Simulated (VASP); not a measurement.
# HgTe (P1) in VASP: notebook

Runs on HgTe. Level: r2SCAN. Tasks: single point.

Program: VASP 6.6.1. These are calculated values, not measurements. Logs are shortened: lines on timing, memory, paths and dates and some standing lists are left out, and cuts for length are marked.

## (1) The cell of the first run

The typed cell holds 6 atoms: a = 4.655 Å, b = 4.655 Å, c = 10.423 Å, α = 90.00°, β = 90.00°, γ = 120.00°.

## (2) Single point, r2SCAN (atom 4 (Te) moved -0.050 Å along Cartesian [1 0 0])

File POSCAR:

```
HgTe
1.0
    4.6554375016      0.0000000000      0.0000000000
   -2.3277187508      4.0317271421      0.0000000000
    0.0000000000      0.0000000000     10.4231886400
Hg Te
3 3
Direct
    0.3161415300      0.3161415300      0.0000000000
    0.0000000000      0.6838584700      0.6666666667
    0.6838584700      0.0000000000      0.3333333333
    0.4748308209      0.4855709500      0.5000000000
    0.0000000000      0.5144290500      0.1666666667
    0.5144290500      0.0000000000      0.8333333333
```

File INCAR.step1:

```
PREC     = Accurate       # precision mode
ENCUT    = 520            # plane-wave cutoff, eV
ISMEAR   = 0              # smearing method
SIGMA    = 0.05           # smearing width, eV
LREAL    = F              # projectors in reciprocal space
LASPH    = T              # aspherical terms in the spheres
NELM     = 100            # most SCF steps
NBANDS   = 36             # bands
GGA      = PE             # functional
ALGO     = Normal         # electronic algorithm
EDIFF    = 1E-4           # SCF threshold, eV
LWAVE    = T              # write WAVECAR
LCHARG   = F              # write CHGCAR
```

File INCAR.step2:

```
PREC     = Accurate       # precision mode
ENCUT    = 520            # plane-wave cutoff, eV
EDIFF    = 1E-6           # SCF threshold, eV
ISMEAR   = 0              # smearing method
SIGMA    = 0.05           # smearing width, eV
LREAL    = F              # projectors in reciprocal space
LASPH    = T              # aspherical terms in the spheres
NELM     = 100            # most SCF steps
ALGO     = Normal         # electronic algorithm
ISIF     = 2              # what is computed and relaxed
LWAVE    = F              # write WAVECAR
LCHARG   = F              # write CHGCAR
METAGGA  = R2SCAN         # meta-GGA
LMIXTAU  = T            
NBANDS   = 36             # bands
ISTART   = 1
```

File KPOINTS:

```
Automatic mesh
0
Gamma
  6 6 4
```

Potentials or basis: VASP PAW PBE potentials, release 64 (Hg, Te).

Launch:

```
$ cat potpaw_PBE.64/Hg/POTCAR potpaw_PBE.64/Te/POTCAR > POTCAR
$ cp INCAR.step1 INCAR
$ mpirun -np 1 vasp_std > vasp.out
$ cp INCAR.step2 INCAR
$ mpirun -np 1 vasp_std > vasp.out
```

OUTCAR:

```text
PREC = Accurate
   ENCUT = 520
   EDIFF = 1E-6
   ISMEAR = 0
   LREAL = F
   LASPH = T
   NELM = 100
   ISIF = 2
   METAGGA = R2SCAN
   ISTART = 1

 ion  position               nearest neighbor table
   1  0.316  0.316  0.000-   6 2.72   5 2.72   6 3.33   5 3.33   5 3.69   6 3.69
   2  0.000  0.684  0.667-   6 2.72   4 2.76   4 3.29   6 3.33   4 3.69   6 3.69
   3  0.684  0.000  0.333-   4 2.71   5 2.72   5 3.33   4 3.36   4 3.66   5 3.69
   4  0.475  0.486  0.500-   3 2.71   2 2.76   2 3.29   3 3.36   3 3.66   2 3.69
   5  0.000  0.514  0.167-   3 2.72   1 2.72   3 3.33   1 3.33   3 3.69   1 3.69
   6  0.514  0.000  0.833-   2 2.72   1 2.72   2 3.33   1 3.33   2 3.69   1 3.69

  LATTYP: Found a hexagonal cell.
 ALAT       =     4.6554375016
 C/A-ratio  =     2.2389278422

  Lattice vectors:

 A1 = (   4.6554375016,   0.0000000000,   0.0000000000)
 A2 = (  -2.3277187508,   4.0317271421,   0.0000000000)
 A3 = (   0.0000000000,   0.0000000000,  10.4231886400)

Analysis of symmetry for initial positions (statically):
=====================================================================
 Subroutine PRICEL returns:
 Original cell was already a primitive cell.

 Routine SETGRP: Setting up the symmetry group for a
 hexagonal supercell.

 Subroutine GETGRP returns: Found  1 space group operations
 (whereof  1 operations were pure point group operations)
 out of a pool of 24 trial point group operations.

The static configuration has the point symmetry C_1 .

Analysis of symmetry for dynamics (positions and initial velocities):
=====================================================================
 Subroutine PRICEL returns:
 Original cell was already a primitive cell.

 Routine SETGRP: Setting up the symmetry group for a
 hexagonal supercell.

 Subroutine GETGRP returns: Found  1 space group operations
 (whereof  1 operations were pure point group operations)
 out of a pool of 24 trial point group operations.

The dynamic configuration has the point symmetry C_1 .

 Subroutine INISYM returns: Found  1 space group operations
 (whereof  1 operations are pure point group operations),
 and found     1 'primitive' translations

----------------------------------------------------------------------------------------

                                     Primitive cell

  volume of cell :     195.6376

  direct lattice vectors                    reciprocal lattice vectors
     4.655437502  0.000000000  0.000000000     0.214802583  0.124016329  0.000000000
    -2.327718751  4.031727142  0.000000000     0.000000000  0.248032658  0.000000000
     0.000000000  0.000000000 10.423188640     0.000000000  0.000000000  0.095939931

  length of vectors
     4.655437502  4.655437502 10.423188640     0.248032658  0.248032658  0.095939931

  position of ions in fractional coordinates (direct lattice)
     0.316141530  0.316141530  0.000000000
     0.000000000  0.683858470  0.666666667
     0.683858470  0.000000000  0.333333333
     0.474830821  0.485570950  0.500000000
     0.000000000  0.514429050  0.166666667
     0.514429050  0.000000000  0.833333333

  ion indices of the primitive-cell ions
   primitive index   ion index
                 1           1
                 2           2
                 3           3
                 4           4
                 5           5
                 6           6

----------------------------------------------------------------------------------------

 KPOINTS: Automatic mesh

Automatic generation of k-mesh.
 Grid dimensions read from file:
 generate k-points for:    6    6    4

 Generating k-lattice:

  Cartesian coordinates                     Fractional coordinates (reciprocal lattice)
     0.035800430  0.020669388  0.000000000     0.166666667 -0.000000000  0.000000000
     0.000000000  0.041338776  0.000000000     0.000000000  0.166666667  0.000000000
     0.000000000  0.000000000  0.023984983     0.000000000  0.000000000  0.250000000

  Length of vectors
     0.041338776  0.041338776  0.023984983

  Shift w.r.t. Gamma in fractional coordinates (k-lattice)
     0.000000000  0.000000000  0.000000000

 Subroutine IBZKPT returns following result:
 ===========================================

 Found     76 irreducible k-points:

 Following reciprocal coordinates:
            Coordinates               Weight
  0.000000  0.000000  0.000000      1.000000
  0.166667 -0.000000  0.000000      2.000000
  0.000000  0.166667  0.000000      2.000000
 -0.166667  0.166667  0.000000      2.000000
  0.333333 -0.000000  0.000000      2.000000
  0.000000  0.333333  0.000000      2.000000
[... 16 lines left out ...]
  0.000000  0.166667  0.250000      2.000000
 -0.166667  0.166667  0.250000      2.000000
 [... further k-points ...]
   k-points           NKPTS =     76   k-points in BZ     NKDIM =     76   number of bands    NBANDS=     36
   number of dos      NEDOS =    301   number of ions     NIONS =      6
   total plane-waves  NPLWV = 103680
[... 52 lines left out ...]
   NGX = 17   NGY = 17   NGZ = 39

 number of electron      53.9999997 magnetization

 Free energy of the ion-electron system (eV)
  ---------------------------------------------------
  ext. energy  EPLUGINS =         0.00000000
  ---------------------------------------------------
  free energy    TOTEN  =      -225.26473401 eV

  energy without entropy =     -225.26473401  energy(sigma->0) =     -225.26473401

 E-fermi :   3.2127     XC(G=0):  -9.6050

 val. band max:        3.0000371468   @ k =   0.0000   0.0000   0.5000
 cond. band min:       3.8389929968   @ k =   0.0000   0.0000   0.0000
 fundamental gap:      0.8389558500
 Fermi energy:         3.2126529445

 k-point     1 :       0.0000    0.0000    0.0000
  band No.  band energies     occupation
      1      -9.2346      2.00000
      2      -8.3560      2.00000
      3      -8.3316      2.00000
      4      -4.5355      2.00000
      5      -4.4985      2.00000
      6      -4.2391      2.00000
[... 28 lines left out ...]
     35       7.9655      0.00000
     36       8.7501      0.00000

 k-point     2 :       0.1667   -0.0000    0.0000
  band No.  band energies     occupation
      1      -9.1021      2.00000
      2      -8.3323      2.00000
      3      -8.2821      2.00000
      4      -4.5611      2.00000
      5      -4.5126      2.00000
      6      -4.2244      2.00000
[... 28 lines left out ...]
     35       8.1459      0.00000
     36       8.7193      0.00000

 k-point     3 :       0.0000    0.1667    0.0000
  band No.  band energies     occupation
      1      -9.1024      2.00000
      2      -8.3162      2.00000
      3      -8.2990      2.00000
      4      -4.5548      2.00000
      5      -4.5139      2.00000
      6      -4.2213      2.00000
[... 28 lines left out ...]
     35       8.1856      0.00000
     36       8.7182      0.00000

 k-point     4 :      -0.1667    0.1667    0.0000
  band No.  band energies     occupation
      1      -9.1023      2.00000
      2      -8.3360      2.00000
      3      -8.2788      2.00000
      4      -4.5506      2.00000
      5      -4.5209      2.00000
      6      -4.2212      2.00000
[... 28 lines left out ...]
     35       8.1622      0.00000
     36       8.7192      0.00000

 k-point     5 :       0.3333   -0.0000    0.0000
  band No.  band energies     occupation
      1      -8.7897      2.00000
      2      -8.3182      2.00000
      3      -8.1691      2.00000
      4      -4.5501      2.00000
      5      -4.4808      2.00000
      6      -4.2314      2.00000
[... 655 lines left out ...]
 k-point    22 :       0.1667   -0.0000    0.2500
  band No.  band energies     occupation
      1      -9.0472      2.00000
      2      -8.6021      2.00000
      3      -8.0485      2.00000
      4      -4.7399      2.00000
      5      -4.3603      2.00000
      6      -4.2028      2.00000
[... 28 lines left out ...]
     35       8.2228      0.00000
     36       8.4708      0.00000

 k-point    23 :       0.0000    0.1667    0.2500
  band No.  band energies     occupation
      1      -9.0422      2.00000
      2      -8.6160      2.00000
      3      -8.0381      2.00000
      4      -4.7430      2.00000
      5      -4.3444      2.00000
      6      -4.2357      2.00000
[... 28 lines left out ...]
     35       8.3182      0.00000
     36       8.8819      0.00000

 k-point    24 :      -0.1667    0.1667    0.2500
  band No.  band energies     occupation
      1      -9.0453      2.00000
      2      -8.6082      2.00000
      3      -8.0440      2.00000
      4      -4.7471      2.00000
      5      -4.3512      2.00000
      6      -4.1981      2.00000
[... 28 lines left out ...]
     35       8.2147      0.00000
     36       8.4693      0.00000

 [... further k-points ...]

------------------------ aborting loop because EDIFF is reached ----------------------------------------

  FORCE on cell =-STRESS in cart. coord.  units (eV):
  Direction    XX          YY          ZZ          XY          YZ          ZX
  --------------------------------------------------------------------------------------
  -------------------------------------------------------------------------------------
  Total       -0.2397967      0.0048043     -0.2867205     -0.1152181     -0.0198636     -0.1204377
  in kB       -1.9638194      0.0393447     -2.3481030     -0.9435810     -0.1626736     -0.9863267
  external PRESSURE =      -1.4241926 kB  Pullay stress =       0.0000000 kB

 VOLUME and BASIS-vectors are now :
 -----------------------------------------------------------------------------
  energy-cutoff  :      520.00
  volume of cell :      195.64
      direct lattice vectors                 reciprocal lattice vectors
     4.655437502  0.000000000  0.000000000     0.214802583  0.124016329  0.000000000
    -2.327718751  4.031727142  0.000000000     0.000000000  0.248032658  0.000000000
     0.000000000  0.000000000 10.423188640     0.000000000  0.000000000  0.095939931

 POSITION                                       TOTAL-FORCE (eV/Angst)
 -----------------------------------------------------------------------------------
      0.73589      1.27460      0.00000         0.005967     -0.007500     -0.002246
     -1.59183      2.75713      6.94879        -0.135987     -0.069786     -0.111087
      3.18366      0.00000      3.47440        -0.010000      0.015268     -0.014296
      1.08027      1.95769      5.21159         0.174006      0.048277      0.110514
     -1.19745      2.07404      1.73720        -0.027877     -0.006599      0.002271
      2.39489      0.00000      8.68599        -0.006109      0.020340      0.014843
 -----------------------------------------------------------------------------------
    total drift:                               -0.000024     -0.000050     -0.000002

  FREE ENERGIE OF THE ION-ELECTRON SYSTEM (eV)
  ---------------------------------------------------
  free  energy   TOTEN  =      -225.2647340103 eV

  energy  without entropy=     -225.2647340103  energy(sigma->0) =     -225.26473401
```

Wall time 12 min (1 thread of Intel Xeon 6975P-C (Granite Rapids), shared host); peak memory 0.64 GiB.

What came out:

```yaml
Free_energy: -225.2647 eV
Pressure: -0.1 GPa
Largest_force: 0.212 eV/Å
Band_gap_on_the_k_mesh: 0.84 eV (least direct gap 1.01 eV)
```

Forces on the atoms (eV/Å):
```
Hg   0.006 -0.007 -0.002
Hg  -0.136 -0.070 -0.111
Hg  -0.010  0.015 -0.014
Te   0.174  0.048  0.111
Te  -0.028 -0.007  0.002
Te  -0.006  0.020  0.015
```

Stress tensor (GPa, compression positive):
```
-0.20 -0.09 -0.10
-0.09  0.00 -0.02
-0.10 -0.02 -0.23
```

Caveat: the cell differs from its parent crystal (atom 4 (Te) moved -0.050 Å along Cartesian [1 0 0]); the PAW data sets were made with another functional, which shifts forces and pressure a little; spin-orbit coupling is left out, which moves the levels of the heavy elements. A k mesh can miss the band edges.

## (3) Single point, r2SCAN (atom 4 (Te) moved -0.025 Å along Cartesian [1 0 0])

Changes to POSCAR since step 2:

```diff
@@ -11,3 +11,3 @@
     0.6838584700      0.0000000000      0.3333333333
-    0.4748308209      0.4855709500      0.5000000000
+    0.4802008854      0.4855709500      0.5000000000
     0.0000000000      0.5144290500      0.1666666667
```

File INCAR.step1:

```
ALGO = Normal
EDIFF = 1E-4
ENCUT = 520
GGA = PE
ISMEAR = 0
LASPH = True
LCHARG = False
LREAL = False
LWAVE = True
NBANDS = 36
NELM = 60
PREC = Accurate
SIGMA = 0.05
```

File INCAR.step2:

```
ALGO = Normal
EDIFF = 1E-6
ENCUT = 520
ISIF = 2
ISMEAR = 0
ISTART = 1
LASPH = True
LCHARG = True
LELF = True
LMIXTAU = True
LREAL = False
LVHAR = True
LWAVE = False
METAGGA = R2SCAN
NBANDS = 36
NELM = 60
PREC = Accurate
SIGMA = 0.05
```

File KPOINTS:

```
k-points
0
Gamma
  6 6 4
```

Potentials or basis: VASP PAW PBE potentials, release 64 (Hg, Te).

Launch:

```
$ cat potpaw_PBE.64/Hg/POTCAR potpaw_PBE.64/Te/POTCAR > POTCAR
$ cp INCAR.step1 INCAR
$ mpirun -np 1 vasp_std > vasp.out
$ cp INCAR.step2 INCAR
$ mpirun -np 1 vasp_std > vasp.out
```

Run time: 40 min. Hardware: 1 thread of Oxide Virtual Turin-like, shared host; peak memory 0.61 GiB.

The run converged. Its results:

| Item | Value |
| --- | --- |
| Free energy | -225.2680 eV |
| Pressure | -0.1 GPa |
| Largest force | 0.109 eV/Å |
| Band gap on the k mesh | 0.84 eV (least direct gap 1.02 eV) |

Forces in eV/Å, atoms in the order of the input:
```
Hg   0.001 -0.006 -0.001
Hg  -0.072 -0.033 -0.058
Hg  -0.002  0.008 -0.007
Te   0.089  0.025  0.058
Te  -0.014 -0.003  0.001
Te  -0.003  0.010  0.007
```

Stress tensor (GPa, compression positive):
```
-0.09 -0.05 -0.05
-0.05  0.01 -0.01
-0.05 -0.01 -0.18
```

Levels at points of the mesh, in eV from the valence-band top:
```tsv
k point	band 24	band 25	band 26	band 27	band 28	band 29	band 30	band 31
(0.00, 0.00, 0.00)	-1.25	-0.21	-0.19	-0.18	0.84	2.50	2.52	3.45
(0.50, 0.00, 0.00)	-2.03	-1.34	-1.06	-0.89	0.97	1.89	2.05	2.93
(0.00, 0.50, 0.00)	-2.05	-1.36	-1.05	-0.87	0.98	1.85	2.03	2.94
(0.50, 0.50, 0.00)	-2.05	-1.35	-1.05	-0.89	0.99	1.86	2.02	2.95
(0.00, 0.00, 0.50)	-1.28	-0.28	-0.28	0.00	1.73	1.74	2.54	2.94
(0.50, 0.00, 0.50)	-2.04	-1.93	-1.05	-0.78	1.27	1.79	2.73	2.93
(0.00, 0.50, 0.50)	-2.04	-1.93	-1.05	-0.77	1.24	1.79	2.75	2.92
(0.50, 0.50, 0.50)	-2.04	-1.93	-1.05	-0.78	1.25	1.80	2.74	2.92
```

Caveat: the cell differs from its parent crystal (atom 4 (Te) moved -0.025 Å along Cartesian [1 0 0]); the PAW data sets were made with another functional, which shifts forces and pressure a little; spin-orbit coupling is left out, which moves the levels of the heavy elements. A k mesh can miss the band edges.

## (4) Single point, r2SCAN (atom 4 (Te) moved -0.075 Å along Cartesian [1 0 0])

Changes to POSCAR since step 3:

```diff
@@ -11,3 +11,3 @@
     0.6838584700      0.0000000000      0.3333333333
-    0.4802008854      0.4855709500      0.5000000000
+    0.4694607563      0.4855709500      0.5000000000
     0.0000000000      0.5144290500      0.1666666667
```

File INCAR.step1:

```
SYSTEM = HgTe
ALGO = Normal ; EDIFF = 1E-4
ENCUT = 520 ; GGA = PE
ISMEAR = 0 ; LASPH = .True.
LCHARG = .False. ; LREAL = .False.
LWAVE = .True. ; NBANDS = 36
NELM = 60 ; PREC = Accurate
SIGMA = 0.05
```

File INCAR.step2:

```
SYSTEM = HgTe
ALGO = Normal ; EDIFF = 1E-6
ENCUT = 520 ; ISIF = 2
ISMEAR = 0 ; ISTART = 1
LASPH = .True. ; LCHARG = .False.
LMIXTAU = .True. ; LREAL = .False.
LWAVE = .False. ; METAGGA = R2SCAN
NBANDS = 36 ; NELM = 60
PREC = Accurate ; SIGMA = 0.05
```

File KPOINTS:

```
k-points
0
Gamma
  6 6 4
  0 0 0
```

Launch:

```
$ cat potpaw_PBE.64/Hg/POTCAR potpaw_PBE.64/Te/POTCAR > POTCAR
$ cp INCAR.step1 INCAR
$ mpirun -np 1 vasp_std > vasp.out
$ cp INCAR.step2 INCAR
$ mpirun -np 1 vasp_std > vasp.out
```

It took 45 min on 1 thread of Oxide Virtual Turin-like, shared host; peak memory 0.61 GiB.

It converged, with:

* Free energy: -225.2594 eV
* Pressure: -0.2 GPa
* Largest force: 0.307 eV/Å
* Band gap on the k mesh: 0.83 eV (least direct gap 1.00 eV)

Forces on the atoms (eV/Å):
```
Hg   0.011 -0.009 -0.004
Hg  -0.196 -0.104 -0.159
Hg  -0.017  0.021 -0.021
Te   0.254  0.070  0.158
Te  -0.041 -0.010  0.003
Te  -0.010  0.031  0.023
```

Stress tensor (GPa, compression positive):
```
-0.30 -0.14 -0.14
-0.14 -0.01 -0.02
-0.14 -0.02 -0.28
```

Levels at points of the mesh, in eV from the valence-band top:
```
           k point  band 23  band 24  band 25  band 26  band 27  band 28  band 29  band 30  band 31  band 32
(0.00, 0.00, 0.00)    -1.26    -1.24    -0.21    -0.19    -0.17     0.83     2.46     2.54     3.45     3.49
(0.50, 0.00, 0.00)    -2.37    -2.02    -1.33    -1.07    -0.89     0.93     1.92     2.07     2.93     4.65
(0.00, 0.50, 0.00)    -2.34    -2.05    -1.37    -1.03    -0.85     0.97     1.80     2.01     2.97     4.69
(0.50, 0.50, 0.00)    -2.35    -2.06    -1.34    -1.05    -0.88     0.99     1.84     1.98     2.99     4.69
(0.00, 0.00, 0.50)    -1.29    -1.26    -0.28    -0.27     0.00     1.69     1.75     2.55     2.93     4.45
(0.50, 0.00, 0.50)    -2.34    -2.04    -1.92    -1.05    -0.77     1.30     1.76     2.71     2.96     4.08
(0.00, 0.50, 0.50)    -2.32    -2.02    -1.93    -1.04    -0.75     1.19     1.77     2.78     2.93     4.09
(0.50, 0.50, 0.50)    -2.30    -2.03    -1.93    -1.05    -0.77     1.23     1.78     2.75     2.93     4.09
```

Caveat: the cell differs from its parent crystal (atom 4 (Te) moved -0.075 Å along Cartesian [1 0 0]); the PAW data sets were made with another functional, which shifts forces and pressure a little; spin-orbit coupling is left out, which moves the levels of the heavy elements.

## (5) The runs side by side

```tsv
cell	gap on the mesh (eV)	pressure (GPa)	largest force (eV/Å)
as given, atomic positions A	0.84	-0.1	0.21
as given, atomic positions B	0.84	-0.1	0.11
as given, atomic positions C	0.83	-0.2	0.31
```

Alike in all rows: task single point; level r2SCAN; potentials or basis VASP PAW PBE potentials, release 64 (Hg, Te); no spin polarisation; k mesh 6 × 6 × 4; cutoff (eV) 520; smearing gaussian 0.05 eV.

Caveats: the PAW data sets were made with another functional, which shifts forces and pressure a little; spin-orbit coupling is left out, which moves the levels of the heavy elements.

Absolute energies hang on the potentials; compare differences alone.
